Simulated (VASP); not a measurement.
# Cd47Se48 (a cell with a defect) in VASP: a series of runs

Runs on Cd47Se48 (a cell with a defect). Level: PBEsol. Tasks: single point.

Program: VASP 6.6.1. These are calculated values, not measurements. Logs are shortened: lines on timing, memory, paths and dates and some standing lists are left out, and cuts for length are marked.

**1. The cell of the first run**

The cell holds a defect, 95 atoms: a = 12.907 Å, b = 14.903 Å, c = 14.042 Å, α = 90.00°, β = 90.00°, γ = 90.00°.

**2. Single point, PBEsol**

The input, INCAR:

```
SYSTEM = Cd47Se48
PREC = Accurate
ENCUT = 400
EDIFF = 1E-6
ISMEAR = -1
SIGMA = 0.05
LREAL = Auto
LASPH = .True.
NELM = 120
ALGO = Normal
ISIF = 2
LWAVE = .False.
LCHARG = .True.
GGA = PS
LELF = .True.
LVHAR = .True.
NBANDS = 479
ISYM = -1
GGA_COMPAT = .False.
KPAR = 1
```

The input, KPOINTS:

```
explicit points
1
Reciprocal
  0.25000000   0.25000000   0.25000000 1
```

The input, POSCAR:

```
Cd47Se48
1.0
   12.9066740000      0.0000000000      0.0000000000
    0.0000000000     14.9033430000      0.0000000000
    0.0000000000      0.0000000000     14.0415350000
Cd Se
47 48
Direct
    0.9999960000      0.1672680000      0.0007450000
    0.9991680000      0.1674240000      0.4991710000
    0.3336730000      0.1683810000      0.0002440000
    0.3322760000      0.1774880000      0.4963760000
    0.1684580000      0.4160380000      0.0004370000
    0.1746030000      0.4117840000      0.4972760000
    0.0001650000      0.6657710000      0.0000940000
    0.0006800000      0.6658860000      0.5002220000
    0.6655170000      0.1686580000      0.0012890000
    0.6633200000      0.1748340000      0.4982790000
    0.4996690000      0.4162780000      0.0010110000
    0.3350940000      0.6647280000      0.0008630000
    0.3408100000      0.6600110000      0.4982790000
    0.1674040000      0.9166050000      0.0005550000
    0.1682590000      0.9165100000      0.5001220000
    0.8319340000      0.4167450000      0.0008870000
    0.8258390000      0.4141620000      0.4976630000
    0.6657330000      0.6652940000      0.0005740000
    0.6584260000      0.6614310000      0.4969210000
    0.4998410000      0.9169780000      0.0002250000
    0.4991400000      0.9172310000      0.4999550000
    0.8330620000      0.9170080000      0.0004400000
    0.8314100000      0.9170090000      0.5004250000
    0.1679520000      0.0840470000      0.2511600000
    0.1684920000      0.0847890000      0.7497740000
    0.0002360000      0.3341390000      0.2513370000
    0.0008840000      0.3340130000      0.7496270000
    0.4994110000      0.0844340000      0.2515270000
    0.4995760000      0.0857430000      0.7485270000
    0.3339750000      0.3337400000      0.2615040000
    0.3444060000      0.3387670000      0.7451310000
    0.1680510000      0.5825020000      0.2511080000
    0.1694110000      0.5821160000      0.7483910000
    0.0003030000      0.8333470000      0.2504850000
    0.0006510000      0.8336540000      0.7502010000
    0.8321150000      0.0842420000      0.2511170000
    0.8319590000      0.0849430000      0.7503040000
    0.6642660000      0.3353880000      0.2593860000
    0.6583050000      0.3392570000      0.7466450000
    0.5009810000      0.5804610000      0.2597250000
    0.5024480000      0.5732900000      0.7462650000
    0.3343900000      0.8319670000      0.2509450000
    0.3348010000      0.8316380000      0.7497490000
    0.8333720000      0.5830450000      0.2511370000
    0.8330480000      0.5827130000      0.7479970000
    0.6663340000      0.8321250000      0.2508260000
    0.6665300000      0.8319020000      0.7499840000
    0.0000290000      0.1665690000      0.1889780000
    0.9999510000      0.1663500000      0.6878800000
    0.3334340000      0.1689260000      0.1883470000
    0.3331310000      0.1689770000      0.6863050000
    0.1685210000      0.4155180000      0.1886110000
    0.1686100000      0.4153980000      0.6869080000
    0.0009070000      0.6663260000      0.1882830000
    0.0013990000      0.6666320000      0.6884150000
    0.6660870000      0.1691100000      0.1895300000
    0.6663680000      0.1692910000      0.6873820000
    0.4989440000      0.4160350000      0.1876440000
    0.5016130000      0.4169510000      0.6653780000
    0.3361880000      0.6650450000      0.1890600000
    0.3366460000      0.6652030000      0.6872920000
    0.1677990000      0.9166120000      0.1888260000
    0.1680380000      0.9168240000      0.6885870000
    0.8318890000      0.4157520000      0.1891070000
    0.8331280000      0.4157270000      0.6871600000
    0.6653380000      0.6654490000      0.1887780000
    0.6660370000      0.6662090000      0.6865940000
    0.5002700000      0.9173330000      0.1885330000
    0.5004860000      0.9176290000      0.6883110000
    0.8330700000      0.9169680000      0.1887760000
    0.8330820000      0.9173110000      0.6885990000
    0.1676830000      0.0840400000      0.4391270000
    0.1669250000      0.0835810000      0.9382390000
    0.9995080000      0.3347120000      0.4390570000
    0.9999990000      0.3340660000      0.9383510000
    0.4980450000      0.0846600000      0.4393090000
    0.4999200000      0.0837070000      0.9374820000
    0.3511540000      0.3436040000      0.4448620000
    0.3342390000      0.3339020000      0.9346420000
    0.1677740000      0.5821280000      0.4388500000
    0.1674150000      0.5830490000      0.9373610000
    0.9998080000      0.8340400000      0.4388270000
    0.0000420000      0.8333940000      0.9384920000
    0.8299420000      0.0850520000      0.4392270000
    0.8324380000      0.0841390000      0.9387880000
    0.6519050000      0.3418310000      0.4440530000
    0.6661420000      0.3341160000      0.9356030000
    0.5005630000      0.5661000000      0.4441160000
    0.5005700000      0.5820690000      0.9353420000
    0.3341810000      0.8298950000      0.4390220000
    0.3336030000      0.8321530000      0.9383340000
    0.8332220000      0.5836520000      0.4388380000
    0.8333860000      0.5832850000      0.9369390000
    0.6654280000      0.8315480000      0.4388010000
    0.6665730000      0.8327260000      0.9384890000
```

Potentials or basis: VASP PAW PBE potentials, release 64 (Cd, Se).

On the command line:

```bash
cat potpaw_PBE.64/Cd/POTCAR potpaw_PBE.64/Se/POTCAR > POTCAR
mpirun -np 4 vasp_std > vasp.out
```

OUTCAR:

```text
SYSTEM = Cd47Se48
   PREC = Accurate
   ENCUT = 400
   EDIFF = 1E-6
   ISMEAR = -1
   LREAL = Auto
   LASPH = .True.
   NELM = 120
   ISIF = 2
   GGA = PS
   ISYM = -1

 ion  position               nearest neighbor table
   1  1.000  0.167  0.001-  75 2.64  73 2.64  85 2.64  48 2.64
   2  0.999  0.167  0.499-  74 2.63  72 2.64  84 2.64  49 2.65
   3  0.334  0.168  0.000-  79 2.63  77 2.64  50 2.64  73 2.64
   4  0.332  0.177  0.496-  78 2.59  72 2.66  51 2.67  76 2.67
   5  0.168  0.416  0.000-  79 2.63  75 2.64  81 2.64  52 2.64
   6  0.175  0.412  0.497-  78 2.60  74 2.66  53 2.66  80 2.67
[... 50 lines left out ...]
  57  0.666  0.169  0.687-  29 2.63  37 2.63  10 2.66  39 2.67
  58  0.499  0.416  0.188-  11 2.62  38 2.65  40 2.65  30 2.67
  59  0.502  0.417  0.665-  41 2.59  31 2.59  39 2.59
  60  0.336  0.665  0.189-  42 2.64  32 2.64  12 2.64  40 2.66
  61  0.337  0.665  0.687-  43 2.63  33 2.63  13 2.66  41 2.67
  62  0.168  0.917  0.189-  34 2.64  42 2.64  14 2.64  24 2.64
  63  0.168  0.917  0.689-  35 2.64  43 2.64  15 2.65  25 2.65
  64  0.832  0.416  0.189-  26 2.64  44 2.64  16 2.64  38 2.66
  65  0.833  0.416  0.687-  45 2.63  27 2.63  39 2.66  17 2.66
[... 10 lines left out ...]
  76  0.498  0.085  0.439-  21 2.64  28 2.64  10 2.65   4 2.67
  77  0.500  0.084  0.937-  20 2.64   3 2.64   9 2.64  29 2.65
  78  0.351  0.344  0.445-  30 2.59   4 2.59   6 2.60
  79  0.334  0.334  0.935-   5 2.63   3 2.63  11 2.63  31 2.67
  80  0.168  0.582  0.439-  32 2.64   8 2.64  13 2.65   6 2.67
  81  0.167  0.583  0.937-   7 2.64  12 2.64   5 2.64  33 2.65
  82  1.000  0.834  0.439-  15 2.64  34 2.64  23 2.65   8 2.65
  83  0.000  0.833  0.938-  22 2.64  14 2.64   7 2.64  35 2.64
  84  0.830  0.085  0.439-  36 2.64   2 2.64  23 2.65  10 2.67
  85  0.832  0.084  0.939-  22 2.64   1 2.64   9 2.65  37 2.65
  86  0.652  0.342  0.444-  38 2.60  17 2.60  10 2.61
  87  0.666  0.334  0.936-   9 2.63  16 2.63  11 2.64  39 2.66
  88  0.501  0.566  0.444-  19 2.59  40 2.60  13 2.61
  89  0.501  0.582  0.935-  18 2.63  12 2.63  11 2.64  41 2.66
  90  0.334  0.830  0.439-  21 2.64  42 2.64  15 2.64  13 2.67
  91  0.334  0.832  0.938-  14 2.64  20 2.64  12 2.65  43 2.65
  92  0.833  0.584  0.439-   8 2.63  44 2.64  17 2.66  19 2.66
  93  0.833  0.583  0.937-   7 2.63  16 2.64  18 2.64  45 2.65
  94  0.665  0.832  0.439-  23 2.64  46 2.64  21 2.64  19 2.66
  95  0.667  0.833  0.938-  22 2.64  20 2.64  18 2.64  47 2.65

IMPORTANT INFORMATION: All symmetrisations will be switched off!
NOSYMM: (Re-)initialisation of all symmetry stuff for point group C_1.

----------------------------------------------------------------------------------------

                                     Primitive cell

  volume of cell :    2700.9256

  direct lattice vectors                    reciprocal lattice vectors
    12.906674000  0.000000000  0.000000000     0.077479295  0.000000000  0.000000000
     0.000000000 14.903343000  0.000000000     0.000000000  0.067099039  0.000000000
     0.000000000  0.000000000 14.041535000     0.000000000  0.000000000  0.071217285

  length of vectors
    12.906674000 14.903343000 14.041535000     0.077479295  0.067099039  0.071217285

  position of ions in fractional coordinates (direct lattice)
     0.999996000  0.167268000  0.000745000
     0.999168000  0.167424000  0.499171000
     0.333673000  0.168381000  0.000244000
     0.332276000  0.177488000  0.496376000
     0.168458000  0.416038000  0.000437000
     0.174603000  0.411784000  0.497276000
[... 87 lines left out ...]
     0.665428000  0.831548000  0.438801000
     0.666573000  0.832726000  0.938489000

  ion indices of the primitive-cell ions
   primitive index   ion index
                 1           1
                 2           2
                 3           3
                 4           4
                 5           5
                 6           6
[... 87 lines left out ...]
                94          94
                95          95

[... 38 lines left out ...]
   TEBEG  =    0.0;   TEEND  =   0.0 temperature during run
   PSTRESS=    0.0 pullay stress
   NELECT =     852.0000    total number of electrons
   NUPDOWN=      -1.0000    fix difference up-down
   EMIN   =  10.00;   EMAX   =-10.00  energy-range for DOS
   EFERMI =   0.00;   METHOD = LEGACY
   ISMEAR =    -1;   SIGMA  =   0.05  broadening in eV -4-tet -1-fermi 0-gaus
   EFERMI_NEDOS =   21; number of points for ismear=-14 and -15
   IALGO  =     38    algorithm
   IMIX   =      4    mixing-type and parameters
     AMIX     =   0.40;   BMIX     =  1.00
     AMIX_MAG =   1.60;   BMIX_MAG =  1.00
  volume/ion in A,a.u.               =      28.43       191.86
  Fermi-wavevector in a.u.,A,eV,Ry     =   1.114424  2.105956 16.897634  1.241941
  Thomas-Fermi vector in A             =   2.251019
   LORBIT       =      0    0 simple, 1 ext, 2 COOP (PROOUT), +10 PAW based schemes
   GGA     = PS    functional components
   LHFCALC =     F    Hartree Fock is set to
   AEXX    =    0.0000 exact exchange contribution
   IVDW    =     0    specifies the selected vdW correction
   LEPSILON=     F    determine dielectric tensor
   LRPA    =     F    only Hartree local field effects (RPA)
 non-spin polarized calculation
  energy-cutoff  :      400.00
  volume of cell :     2700.93
 maximum number of plane-waves:     49072
 NGX is ok and might be reduce to    84

 number of electron     851.9999874 magnetization

 Free energy of the ion-electron system (eV)
  ---------------------------------------------------
  ext. energy  EPLUGINS =         0.00000000
  ---------------------------------------------------
  free energy    TOTEN  =      -292.08243281 eV

  energy without entropy =     -291.92647521  energy(sigma->0) =     -292.00445401

 E-fermi :   0.6671     XC(G=0):  -9.0486

 val. band max:        0.6274198584   @ k =   0.2500   0.2500   0.2500
 cond. band min:       0.6940623005   @ k =   0.2500   0.2500   0.2500
 fundamental gap:      0.0666424421
 Fermi energy:         0.6670843902

 k-point     1 :       0.2500    0.2500    0.2500
  band No.  band energies     occupation
      1     -11.8382      2.00000
      2     -11.7480      2.00000
      3     -11.7357      2.00000
      4     -11.7227      2.00000
      5     -11.6558      2.00000
      6     -11.6493      2.00000
[... 430 lines left out ...]
    437       3.6285      0.00000
    438       3.6601      0.00000
 [bands above 438 left out]

------------------------ aborting loop because EDIFF is reached ----------------------------------------

  FORCE on cell =-STRESS in cart. coord.  units (eV):
  Direction    XX          YY          ZZ          XY          YZ          ZX
  --------------------------------------------------------------------------------------
  -------------------------------------------------------------------------------------
  Total      -10.6585437    -11.2864174     -8.8367181      1.6164520      0.3675033      0.5389140
  in kB       -6.3226017     -6.6950537     -5.2419027      0.9588723      0.2180014      0.3196814
  external PRESSURE =      -6.0865194 kB  Pullay stress =       0.0000000 kB

 VOLUME and BASIS-vectors are now :
 -----------------------------------------------------------------------------
  energy-cutoff  :      400.00
  volume of cell :     2700.93
      direct lattice vectors                 reciprocal lattice vectors
    12.906674000  0.000000000  0.000000000     0.077479295  0.000000000  0.000000000
     0.000000000 14.903343000  0.000000000     0.000000000  0.067099039  0.000000000
     0.000000000  0.000000000 14.041535000     0.000000000  0.000000000  0.071217285

 POSITION                                       TOTAL-FORCE (eV/Angst)
 -----------------------------------------------------------------------------------
     12.90662      2.49285      0.01046         0.001291     -0.003534     -0.003773
     12.89594      2.49518      7.00913        -0.008819     -0.020659     -0.001633
      4.30661      2.50944      0.00343         0.006816     -0.017397     -0.001532
      4.28858      2.64516      6.96988        -0.002678     -0.042024     -0.000135
      2.17423      6.20036      0.00614        -0.015606      0.014551      0.003404
      2.25354      6.13696      6.98252        -0.029494      0.014796     -0.012156
[... 87 lines left out ...]
      8.58846     12.39285      6.16144        -0.005619     -0.015663      0.001910
      8.60324     12.41040     13.17783        -0.002074      0.005481     -0.001167
 -----------------------------------------------------------------------------------
    total drift:                               -0.025137      0.031029      0.021492

  FREE ENERGIE OF THE ION-ELECTRON SYSTEM (eV)
  ---------------------------------------------------
  free  energy   TOTEN  =      -292.0824328057 eV

  energy  without entropy=     -291.9264752100  energy(sigma->0) =     -292.00445401
```

Run time: 12 min. Hardware: 4 MPI ranks of Intel Xeon Platinum 8259CL at 2.50GHz (Skylake/Cascade Lake), shared host; peak memory 0.68 GiB.

Results:

| Property | Result |
| --- | --- |
| Free energy | -292.0824 eV |
| Pressure | -0.6 GPa |
| Largest force | 0.060 eV/Å |

Forces in eV/Å, atoms in the order of the input:
```
Cd   0.001 -0.004 -0.004
Cd  -0.009 -0.021 -0.002
Cd   0.007 -0.017 -0.002
Cd  -0.003 -0.042  0.000
Cd  -0.016  0.015  0.003
Cd  -0.029  0.015 -0.012
Cd   0.010  0.012 -0.003
Cd   0.005  0.007  0.001
Cd   0.001 -0.021  0.001
Cd   0.013  0.003 -0.015
Cd   0.004 -0.002  0.017
Cd  -0.013  0.009 -0.001
Cd   0.009  0.016 -0.012
Cd  -0.002 -0.003  0.000
Cd   0.007 -0.018  0.013
Cd   0.011  0.003 -0.003
Cd   0.010 -0.003 -0.001
Cd   0.016  0.000 -0.002
Cd   0.021  0.017  0.007
Cd   0.000 -0.005  0.004
Cd   0.003  0.011 -0.002
Cd  -0.004 -0.002  0.002
Cd   0.003  0.005 -0.006
Cd  -0.006 -0.006 -0.007
Cd  -0.012 -0.006 -0.001
Cd  -0.005 -0.006 -0.013
Cd  -0.005 -0.011 -0.003
Cd   0.006 -0.003  0.006
Cd   0.006 -0.002 -0.009
Cd  -0.017 -0.007 -0.014
Cd  -0.049 -0.021  0.010
Cd  -0.002  0.005  0.003
Cd   0.003  0.001 -0.013
Cd   0.004  0.002  0.008
Cd  -0.003  0.006 -0.010
Cd  -0.003  0.000  0.007
Cd  -0.013  0.001  0.000
Cd   0.002 -0.016 -0.006
Cd   0.018 -0.013 -0.005
Cd  -0.002  0.007 -0.013
Cd  -0.006  0.023  0.000
Cd   0.002  0.001  0.000
Cd   0.010 -0.003 -0.004
Cd   0.010  0.000 -0.001
Cd   0.000 -0.002 -0.021
Cd   0.006  0.016 -0.002
Cd   0.000  0.011 -0.002
Se   0.006  0.003  0.000
Se   0.009  0.010  0.001
Se   0.003  0.005  0.004
Se   0.003  0.016 -0.001
Se   0.008 -0.010  0.000
Se   0.028 -0.014  0.006
Se  -0.002 -0.008  0.002
Se   0.001 -0.003  0.009
Se  -0.003  0.010 -0.008
Se   0.001 -0.005  0.011
Se   0.008  0.009  0.007
Se   0.002  0.004 -0.027
Se   0.007 -0.007  0.001
Se   0.005  0.007  0.017
Se  -0.002  0.009  0.001
Se  -0.004  0.012 -0.005
Se  -0.007 -0.005  0.001
Se   0.007  0.004  0.003
Se  -0.011 -0.020  0.004
Se   0.006 -0.012  0.002
Se  -0.004  0.011 -0.008
Se  -0.011  0.004  0.005
Se  -0.001  0.007  0.003
Se   0.008  0.003  0.008
Se   0.019  0.031  0.005
Se   0.001  0.001  0.002
Se   0.020  0.023  0.016
Se   0.002  0.004  0.002
Se  -0.006 -0.004 -0.002
Se  -0.005  0.014 -0.002
Se   0.036  0.024  0.041
Se   0.018  0.005 -0.034
Se  -0.017 -0.010  0.005
Se  -0.005 -0.010  0.004
Se   0.000  0.000 -0.005
Se   0.003  0.001  0.005
Se  -0.006  0.003 -0.002
Se  -0.004  0.003 -0.003
Se  -0.033  0.021  0.018
Se  -0.012  0.007 -0.007
Se  -0.012 -0.051  0.013
Se  -0.003 -0.008 -0.007
Se  -0.009 -0.004  0.002
Se   0.007  0.002  0.001
Se  -0.021 -0.016  0.006
Se  -0.015 -0.010  0.011
Se  -0.006 -0.016  0.002
Se  -0.002  0.005 -0.001
```

Stress tensor (GPa, compression positive):
```
-0.63  0.10  0.03
 0.10 -0.67  0.02
 0.03  0.02 -0.52
```

Caveat: the PAW data sets were made with another functional, which shifts forces and pressure a little.

[end of part 1 of 2]
